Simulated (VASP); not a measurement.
# AlAs in VASP: notebook

AlAs is run at these levels: PBE+D3(BJ); tasks: single point.

All numbers are computed with VASP 6.6.1; they aren't measurements. Logs are shortened: lines on timing, memory, paths and dates and some standing lists are left out, and cuts for length are marked.

## 1. The cell of the first run

The cell holds a slab with vacuum, 4 atoms: a = 4.038 Å, b = 4.038 Å, c = 18.417 Å, α = 90.00°, β = 90.00°, γ = 120.00°.

## 2. Single point, PBE+D3(BJ) (layers slid over each other)

INCAR reads:

```
PREC = Accurate ; ENCUT = 400
EDIFF = 1E-6 ; ISMEAR = 0
SIGMA = 0.05 ; LREAL = False
LASPH = True ; NELM = 120
ALGO = Normal ; ISIF = 2
LWAVE = False ; LCHARG = True
LDIPOL = True ; IDIPOL = 3
DIPOL = 0.5 0.5 0.381 ; GGA = PE
IVDW = 12 ; LELF = True
LVHAR = True ; LVACPOTAV = True
NBANDS = 16 ; GGA_COMPAT = False
NELMDL = -8
```

KPOINTS reads:

```
Automatic mesh
0
Gamma
  9 9 1
```

POSCAR reads:

```
AlAs
1.0
    4.0381638297      0.0000000000      0.0000000000
   -2.0190819148      3.4971524611      0.0000000000
    0.0000000000      0.0000000000     18.4172773816
Al As
2 2
Direct
    0.3333333333      0.6666666667      0.2692384215
    1.1111111111      0.5555555556      0.5178440431
    0.6666666667      0.3333333333      0.2443357890
    0.7777777778      0.8888888889      0.4929414105
```

Potentials or basis: VASP PAW PBE potentials, release 64 (Al, As).

The run is started by

```
$ cat potpaw_PBE.64/Al/POTCAR potpaw_PBE.64/As/POTCAR > POTCAR
$ mpirun -np 1 vasp_std > vasp.out
```

OUTCAR:

```text
PREC = Accurate
   ENCUT = 400
   EDIFF = 1E-6
   ISMEAR = 0
   LREAL = False
   LASPH = True
   NELM = 120
   ISIF = 2
   GGA = PE
   IVDW = 12
   NELMDL = -8
 IVDW          = 12

 ion  position               nearest neighbor table
   1  0.333  0.667  0.269-   3 2.38   3 2.38   3 2.38
   2  0.111  0.556  0.518-   4 2.38   4 2.38   4 2.38
   3  0.667  0.333  0.244-   1 2.38   1 2.38   1 2.38
   4  0.778  0.889  0.493-   2 2.38   2 2.38   2 2.38

  LATTYP: Found a hexagonal cell.
 ALAT       =     4.0381638297
 C/A-ratio  =     4.5608049000

  Lattice vectors:

 A1 = (   4.0381638297,   0.0000000000,   0.0000000000)
 A2 = (  -2.0190819148,   3.4971524611,   0.0000000000)
 A3 = (   0.0000000000,   0.0000000000,  18.4172773816)

Analysis of symmetry for initial positions (statically):
=====================================================================
 Subroutine PRICEL returns:
 Original cell was already a primitive cell.

 Routine SETGRP: Setting up the symmetry group for a
 hexagonal supercell.

 Subroutine GETGRP returns: Found  2 space group operations
 (whereof  2 operations were pure point group operations)
 out of a pool of 24 trial point group operations.

The static configuration has the point symmetry C_1h.

Analysis of symmetry for dynamics (positions and initial velocities):
=====================================================================
 Subroutine PRICEL returns:
 Original cell was already a primitive cell.

 Routine SETGRP: Setting up the symmetry group for a
 hexagonal supercell.

 Subroutine GETGRP returns: Found  2 space group operations
 (whereof  2 operations were pure point group operations)
 out of a pool of 24 trial point group operations.

The dynamic configuration has the point symmetry C_1h.

 Subroutine INISYM returns: Found  2 space group operations
 (whereof  2 operations are pure point group operations),
 and found     1 'primitive' translations

----------------------------------------------------------------------------------------

                                     Primitive cell

  volume of cell :     260.0902

  direct lattice vectors                    reciprocal lattice vectors
     4.038163830  0.000000000  0.000000000     0.247637303  0.142973464  0.000000000
    -2.019081915  3.497152461  0.000000000     0.000000000  0.285946927  0.000000000
     0.000000000  0.000000000 18.417277382     0.000000000  0.000000000  0.054296842

  length of vectors
     4.038163830  4.038163830 18.417277382     0.285946927  0.285946927  0.054296842

  position of ions in fractional coordinates (direct lattice)
     0.333333333  0.666666667  0.269238421
     0.111111111  0.555555556  0.517844043
     0.666666667  0.333333333  0.244335789
     0.777777778  0.888888889  0.492941411

  ion indices of the primitive-cell ions
   primitive index   ion index
                 1           1
                 2           2
                 3           3
                 4           4

----------------------------------------------------------------------------------------

 KPOINTS: Automatic mesh

Automatic generation of k-mesh.
 Grid dimensions read from file:
 generate k-points for:    9    9    1

 Generating k-lattice:

  Cartesian coordinates                     Fractional coordinates (reciprocal lattice)
     0.027515256  0.015885940  0.000000000     0.111111111  0.000000000  0.000000000
     0.000000000  0.031771881  0.000000000     0.000000000  0.111111111  0.000000000
     0.000000000  0.000000000  0.054296842     0.000000000  0.000000000  1.000000000

  Length of vectors
     0.031771881  0.031771881  0.054296842

  Shift w.r.t. Gamma in fractional coordinates (k-lattice)
     0.000000000  0.000000000  0.000000000

 Subroutine IBZKPT returns following result:
 ===========================================

 Found     25 irreducible k-points:

 Following reciprocal coordinates:
            Coordinates               Weight
  0.000000  0.000000  0.000000      1.000000
  0.111111  0.000000  0.000000      2.000000
  0.000000  0.111111  0.000000      4.000000
  0.222222  0.000000  0.000000      2.000000
  0.000000  0.222222  0.000000      4.000000
  0.333333 -0.000000  0.000000      2.000000
[... 16 lines left out ...]
 -0.222222 -0.444444  0.000000      4.000000
  0.444444  0.333333  0.000000      4.000000
   k-points           NKPTS =     25   k-points in BZ     NKDIM =     25   number of bands    NBANDS=     16
   number of dos      NEDOS =    301   number of ions     NIONS =      4
   total plane-waves  NPLWV =  94080
   dimension x,y,z NGX =    28 NGY =   28 NGZ =  120
   dimension x,y,z NGXF=    56 NGYF=   56 NGZF=  240
   ions per type =               2   2
   NGX,Y,Z   is equivalent  to a cutoff of  11.53, 11.53, 10.83 a.u.
   NGXF,Y,Z  is equivalent  to a cutoff of  23.05, 23.05, 21.66 a.u.
 SYSTEM =  unknown system
   PREC   = accura    normal or accurate (medium, high low for compatibility)
   ISTART =      0    job   : 0-new  1-cont  2-samecut
   ICHARG =      2    charge: 1-file 2-atom 10-const
   ISPIN  =      1    spin polarized calculation?
   LNONCOLLINEAR =      F non collinear calculations
   LSORBIT =      F    spin-orbit coupling
   LASPH  =      T    aspherical Exc in radial PAW
   ENCUT  =  400.0 eV  29.40 Ry    5.42 a.u.   6.59  6.59 30.03*2*pi/ulx,y,z
   NELM   =    120;   NELMIN=  2; NELMDL= -8     # of ELM steps
   EDIFF  = 0.1E-05   stopping-criterion for ELM
   LREAL  =      F    real-space projection
   EDIFFG = 0.1E-04   stopping-criterion for IOM
   NSW    =      0    number of steps for IOM
   IBRION =     -1    ionic relax: 0-MD 1-quasi-New 2-CG
   NFREE  =      0    steps in history (QN), initial steepest desc. (CG)
   ISIF   =      2    stress and relaxation
   ISYM   =      2    0-nonsym 1-usesym 2-fastsym
   POTIM  = 0.5000    time-step for ionic-motion
   TEBEG  =    0.0;   TEEND  =   0.0 temperature during run
   PSTRESS=    0.0 pullay stress
   NELECT =      16.0000    total number of electrons
   NUPDOWN=      -1.0000    fix difference up-down
   EMIN   =  10.00;   EMAX   =-10.00  energy-range for DOS
   EFERMI =   0.00;   METHOD = LEGACY
   ISMEAR =     0;   SIGMA  =   0.05  broadening in eV -4-tet -1-fermi 0-gaus
   EFERMI_NEDOS =   21; number of points for ismear=-14 and -15
   IALGO  =     38    algorithm
   IMIX   =      4    mixing-type and parameters
     AMIX     =   0.40;   BMIX     =  1.00
     AMIX_MAG =   1.60;   BMIX_MAG =  1.00
  volume/ion in A,a.u.               =      65.02       438.79
  Fermi-wavevector in a.u.,A,eV,Ry     =   0.646259  1.221253  5.682489  0.417651
  Thomas-Fermi vector in A             =   1.714184
   LORBIT       =      0    0 simple, 1 ext, 2 COOP (PROOUT), +10 PAW based schemes
   GGA     = PE    functional components
   LHFCALC =     F    Hartree Fock is set to
   AEXX    =    0.0000 exact exchange contribution
   IVDW    =    12    specifies the selected vdW correction
   LEPSILON=     F    determine dielectric tensor
   LRPA    =     F    only Hartree local field effects (RPA)
 non-spin polarized calculation
 Gauss-broadening in eV      SIGMA  =   0.05
  energy-cutoff  :      400.00
  volume of cell :      260.09
 maximum number of plane-waves:      4789
   NGX = 13   NGY = 13   NGZ = 61

 number of electron      15.9999999 magnetization

 dipolmoment           0.000000      0.000000     -0.127088 electrons x Angstroem

 Free energy of the ion-electron system (eV)
  ---------------------------------------------------
  ext. energy  EPLUGINS =         0.00000000
  ---------------------------------------------------
  free energy    TOTEN  =       -16.78052590 eV

  energy without entropy =      -16.78052590  energy(sigma->0) =      -16.78052590

 E-fermi :  -1.4601     XC(G=0):  -4.1504

 val. band max:       -1.6717588580   @ k =   0.3333   0.3333   0.0000
 cond. band min:      -0.6940716014   @ k =   0.0000   0.0000   0.0000
 fundamental gap:      0.9776872566
 Fermi energy:        -1.4600631613

 k-point     1 :       0.0000    0.0000    0.0000
  band No.  band energies     occupation
      1     -13.3607      2.00000
      2     -12.5386      2.00000
      3      -4.6903      2.00000
      4      -3.6108      2.00000
      5      -3.0152      2.00000
      6      -3.0086      2.00000
[... 8 lines left out ...]
     15       3.0250      0.00000
     16       3.1141      0.00000

 k-point     2 :       0.1111    0.0000    0.0000
  band No.  band energies     occupation
      1     -13.2615      2.00000
      2     -12.4395      2.00000
      3      -4.6368      2.00000
      4      -3.9669      2.00000
      5      -3.4992      2.00000
      6      -3.1811      2.00000
[... 8 lines left out ...]
     15       2.9947      0.00000
     16       3.2101      0.00000

 k-point     3 :       0.0000    0.1111    0.0000
  band No.  band energies     occupation
      1     -13.2615      2.00000
      2     -12.4395      2.00000
      3      -4.6388      2.00000
      4      -3.9579      2.00000
      5      -3.5016      2.00000
      6      -3.1856      2.00000
[... 8 lines left out ...]
     15       3.0764      0.00000
     16       3.1246      0.00000

 k-point     4 :       0.2222    0.0000    0.0000
  band No.  band energies     occupation
      1     -12.9832      2.00000
      2     -12.1615      2.00000
      3      -5.5147      2.00000
      4      -4.7223      2.00000
      5      -4.0379      2.00000
      6      -3.5488      2.00000
[... 8 lines left out ...]
     15       3.7336      0.00000
     16       3.8280      0.00000

 k-point     5 :       0.0000    0.2222    0.0000
  band No.  band energies     occupation
      1     -12.9835      2.00000
      2     -12.1617      2.00000
      3      -5.5092      2.00000
      4      -4.7259      2.00000
      5      -4.0310      2.00000
      6      -3.5522      2.00000
[... 8 lines left out ...]
     15       3.7424      0.00000
     16       3.8337      0.00000

 k-point     6 :       0.3333   -0.0000    0.0000
  band No.  band energies     occupation
      1     -12.5997      2.00000
      2     -11.7786      2.00000
      3      -6.7388      2.00000
      4      -5.9151      2.00000
      5      -3.8892      2.00000
      6      -3.5578      2.00000
[... 8 lines left out ...]
     15       4.5257      0.00000
     16       5.0320      0.00000
[... 267 lines left out ...]
 k-point    21 :      -0.2222    0.4444    0.0000
  band No.  band energies     occupation
      1     -12.4092      2.00000
      2     -11.5879      2.00000
      3      -6.9232      2.00000
      4      -6.1106      2.00000
      5      -4.8659      2.00000
      6      -4.0469      2.00000
[... 8 lines left out ...]
     15       3.5548      0.00000
     16       3.9564      0.00000

 k-point    22 :       0.3333    0.2222    0.0000
  band No.  band energies     occupation
      1     -12.1521      2.00000
      2     -11.3315      2.00000
      3      -7.3845      2.00000
      4      -6.5582      2.00000
      5      -5.3094      2.00000
      6      -4.4958      2.00000
[... 8 lines left out ...]
     15       4.2719      0.00000
     16       4.7621      0.00000

 k-point    23 :      -0.2222   -0.4444    0.0000
  band No.  band energies     occupation
      1     -12.1530      2.00000
      2     -11.3321      2.00000
      3      -7.3766      2.00000
      4      -6.5599      2.00000
      5      -5.3135      2.00000
      6      -4.4954      2.00000
[... 8 lines left out ...]
     15       4.1894      0.00000
     16       4.8604      0.00000

 k-point    24 :       0.4444    0.3333    0.0000
  band No.  band energies     occupation
      1     -12.1526      2.00000
      2     -11.3318      2.00000
      3      -7.3797      2.00000
      4      -6.5596      2.00000
      5      -5.3115      2.00000
      6      -4.4952      2.00000
[... 8 lines left out ...]
     15       4.1751      0.00000
     16       4.7886      0.00000

 [... further k-points ...]

------------------------ aborting loop because EDIFF is reached ----------------------------------------

 Edisp (eV)   -0.67187

 E8    (eV) :    -0.3000

  FORCE on cell =-STRESS in cart. coord.  units (eV):
  Direction    XX          YY          ZZ          XY          YZ          ZX
  --------------------------------------------------------------------------------------
  -------------------------------------------------------------------------------------
  Total       0.00033     0.06358    -0.59007    -0.05477    -0.02400    -0.04157
  in kB       0.00206     0.39167    -3.63487    -0.33741    -0.14784    -0.25607
  external pressure =       -1.08 kB  Pullay stress =        0.00 kB

 VOLUME and BASIS-vectors are now :
 -----------------------------------------------------------------------------
  energy-cutoff  :      400.00
  volume of cell :      260.09
      direct lattice vectors                 reciprocal lattice vectors
     4.038163830  0.000000000  0.000000000     0.247637303  0.142973464  0.000000000
    -2.019081915  3.497152461  0.000000000     0.000000000  0.285946927  0.000000000
     0.000000000  0.000000000 18.417277382     0.000000000  0.000000000  0.054296842

 POSITION                                       TOTAL-FORCE (eV/Angst)
 -----------------------------------------------------------------------------------
     -0.00000      2.33143      4.95864         0.017014      0.009823      0.103011
     -0.67303      1.94286      9.53728        -0.010797     -0.006234     -0.033477
      2.01908      1.16572      4.50000        -0.007278     -0.004202      0.028647
      1.34605      3.10858      9.07864         0.001062      0.000613     -0.098181
 -----------------------------------------------------------------------------------
    total drift:                               -0.000035     -0.000020     -0.000106

  FREE ENERGIE OF THE ION-ELECTRON SYSTEM (eV)
  ---------------------------------------------------
  free  energy   TOTEN  =       -17.4523927230 eV

  energy  without entropy=      -17.4523927229  energy(sigma->0) =      -17.45239272

 vacuum level on the upper side and lower side of the slab         2.314         3.942
```

Run time: 2.6 min. Hardware: 1 thread of Intel Xeon (Emerald Rapids), shared host; peak memory 0.32 GiB.

What came out:

```yaml
Free_energy: -17.4524 eV
Largest_force: 0.105 eV/Å
Band_gap_on_the_k_mesh: 0.98 eV (least direct gap 1.22 eV)
Dispersion_energy_per_atom: -0.168 eV
```

Forces on the atoms (eV/Å):
```
Al   0.017  0.010  0.103
Al  -0.011 -0.006 -0.033
As  -0.007 -0.004  0.029
As   0.001  0.001 -0.098
```

Caveat: the cell differs from its parent crystal (layers slid over each other).

## 3. Single point, PBE+D3(BJ) (layers slid over each other)

INCAR reads:

```
SYSTEM = AlAs
PREC = Accurate ; ENCUT = 400
EDIFF = 1E-6 ; ISMEAR = 0
SIGMA = 0.05 ; LREAL = .False.
LASPH = .True. ; NELM = 120
ALGO = Normal ; ISIF = 2
LWAVE = .False. ; LCHARG = .True.
LDIPOL = .True. ; IDIPOL = 3
DIPOL = 0.5 0.5 0.381 ; GGA = PE
IVDW = 12 ; LELF = .True.
LVHAR = .True. ; LVACPOTAV = .True.
NBANDS = 16 ; GGA_COMPAT = .False.
NELMDL = -8
```

KPOINTS reads:

```
Automatic mesh
0
Gamma
  9 9 1
  0 0 0
```

POSCAR reads:

```
AlAs
1.0
    4.0381638297      0.0000000000      0.0000000000
   -2.0190819148      3.4971524611      0.0000000000
    0.0000000000      0.0000000000     18.4172773816
Al As
2 2
Direct
    0.3333333333      0.6666666667      0.2692384215
    0.8888888889      0.7777777778      0.5178440431
    0.6666666667      0.3333333333      0.2443357890
    0.5555555556      1.1111111111      0.4929414105
```

Potentials or basis: VASP PAW PBE potentials, release 64 (Al, As).

The run is started by

```
$ cat potpaw_PBE.64/Al/POTCAR potpaw_PBE.64/As/POTCAR > POTCAR
$ mpirun -np 1 vasp_std > vasp.out
```

It used 100 s of CPU time on 1 thread of Intel(R) Xeon(R) Processor (Emerald Rapids), with other jobs on the host.

The run converged. Its results:

| Property | Result |
| --- | --- |
| Free energy | -17.4334 eV |
| Largest force | 0.090 eV/Å |
| Band gap on the k mesh | 0.94 eV (least direct gap 1.27 eV) |
| Dispersion energy per atom | -0.168 eV |

Forces on the atoms (eV/Å):
```
Al   0.000  0.002  0.078
Al   0.000  0.009 -0.009
As   0.000  0.034  0.008
As   0.000 -0.045 -0.077
```

Levels at points of the mesh, in eV from the valence-band top:
```csv
k point,band 4,band 5,band 6,band 7,band 8,band 9,band 10,band 11,band 12,band 13
"(0.00, 0.00, 0.00)",-1.99,-1.38,-1.38,-0.58,-0.58,0.94,1.83,2.91,3.92,3.92
```

Caveat: the cell differs from its parent crystal (layers slid over each other).
